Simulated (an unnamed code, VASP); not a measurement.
Cu5Mo in VASP and in the unnamed code

The input INCAR:

```
SYSTEM = Cu5Mo
PREC     = Accurate       ! precision mode
ENCUT    = 600            ! plane-wave cutoff, eV
EDIFF    = 1E-6           ! SCF threshold, eV
ISMEAR   = 0              ! smearing method
SIGMA    = 0.2            ! smearing width, eV
LREAL    = .False.        ! projectors in reciprocal space
LASPH    = .True.         ! aspherical terms in the spheres
NELM     = 80             ! most SCF steps
ALGO     = Fast           ! electronic algorithm
ISIF     = 3              ! what is computed and relaxed
LWAVE    = .False.        ! write WAVECAR
LCHARG   = .False.        ! write CHGCAR
GGA      = PE             ! functional
IBRION   = 2              ! ionic algorithm
NSW      = 36             ! ionic steps
EDIFFG   = -0.08          ! ionic threshold
```

Contents of KPOINTS:

```
regular mesh
0
Gamma
  7 7 1
  0 0 0
```

The input POSCAR:

```
Cu5Mo
1.0
    2.6400000000      0.0000000000      0.0000000000
   -1.3200000000      2.2863070700      0.0000000000
    0.0000000000      0.0000000000     25.8600000000
Cu Mo
10 2
Direct
    0.0000000000      0.0000000000      0.1250000000
    0.6666666700      0.3333333300      0.2083300000
    0.0000000000      0.0000000000      0.8750000000
    0.3333333300      0.6666666700      0.7916700000
    0.0000000000      0.0000000000      0.3750000000
    0.6666666700      0.3333333300      0.4583300000
    0.3333333300      0.6666666700      0.2916700000
    0.6666666700      0.3333333300      0.7083300000
    0.0000000000      0.0000000000      0.6250000000
    0.3333333300      0.6666666700      0.5416700000
    0.3333333300      0.6666666700      0.0416700000
    0.6666666700      0.3333333300      0.9583300000
```

Input for the unnamed code:

```yaml
crystal:
  lattice:
    - [2.64, 0.0, 0.0]
    - [-1.32, 2.28630707, 0.0]
    - [0.0, 0.0, 25.86]
  atoms:
    - { symbol: Cu, position: [0.0, 0.0, 0.125] }
    - { symbol: Cu, position: [0.66666667, 0.33333333, 0.20833] }
    - { symbol: Cu, position: [0.0, 0.0, 0.875] }
    - { symbol: Cu, position: [0.33333333, 0.66666667, 0.79167] }
    - { symbol: Cu, position: [0.0, 0.0, 0.375] }
    - { symbol: Cu, position: [0.66666667, 0.33333333, 0.45833] }
    - { symbol: Cu, position: [0.33333333, 0.66666667, 0.29167] }
    - { symbol: Cu, position: [0.66666667, 0.33333333, 0.70833] }
    - { symbol: Cu, position: [0.0, 0.0, 0.625] }
    - { symbol: Cu, position: [0.33333333, 0.66666667, 0.54167] }
    - { symbol: Mo, position: [0.33333333, 0.66666667, 0.04167] }
    - { symbol: Mo, position: [0.66666667, 0.33333333, 0.95833] }
basis:
  ecutwfc: 420
kpoints:
  mp_grid: { grid: [7, 7, 1] }
hamiltonian:
  xc: pbe
scf:
  occupations: { method: gaussian, width: 0.2 }
  lower_state_search: "off"
output:
  forces: true
  stress: true
  eigenvalues: true
relax:
  adjacent_minimum: "off"
  f_tol: 0.08
  max_steps: 16
  cell: { stress_tol: 0.8 }
```

Alike in both runs: task relaxation of cell and atoms; functional PBE; k mesh 7 × 7 × 1; occupations gaussian, width 0.2 eV; no spin polarisation.

|  | VASP | unnamed code |
| --- | --- | --- |
| version | VASP 6.6.1 | unnamed code |
| potentials or method | VASP PAW PBE potentials, release 64 (Cu, Mo_sv) | scalar-relativistic, plane waves, PAW |
| plane-wave cutoff (eV) | 600 | 420 |
| valence electrons in the cell | 138 | 218 |

|  | VASP | unnamed code | unnamed code less VASP |
| --- | --- | --- | --- |
| gap on the k mesh at the Fermi level, each at its own relaxed structure (eV) | none | none | - |
| relaxed volume (Å³/atom) | 12.93 | 12.87 | -0.051 |
| relaxed length of the cell vector where the two differ most in proportion (Å) | 2.640 | 2.635 | -0.0049 |

A gap of «none» marks a metal or a gap that the smearing closes. VASP's potentials hold 138 valence electrons a cell and the unnamed code's 218, so a difference there can come from the potentials and not from the codes.

The k mesh is coarse, so the values compare programs but aren't converged.

How long it took:

|  | VASP | unnamed code |
| --- | --- | --- |
| wall time | not given | 48 s |
| run on | 1 core | 1 thread |
| processor | AMD EPYC 9R45 (Zen 5) | Intel Xeon Platinum 8488C (Sapphire Rapids) |
| launch command | `mpirun -np 1 vasp_std > vasp.out` | `dft run input.yaml --threads 1 --pin off --max-ram 2560MiB --backend cpu --events-out ev --progress --plain --runs-dir out` |

Each time is that of a single run on a shared host, so it is rough. The unnamed code's time covers its whole relaxation, of 5 steps. The unnamed code was a development build.
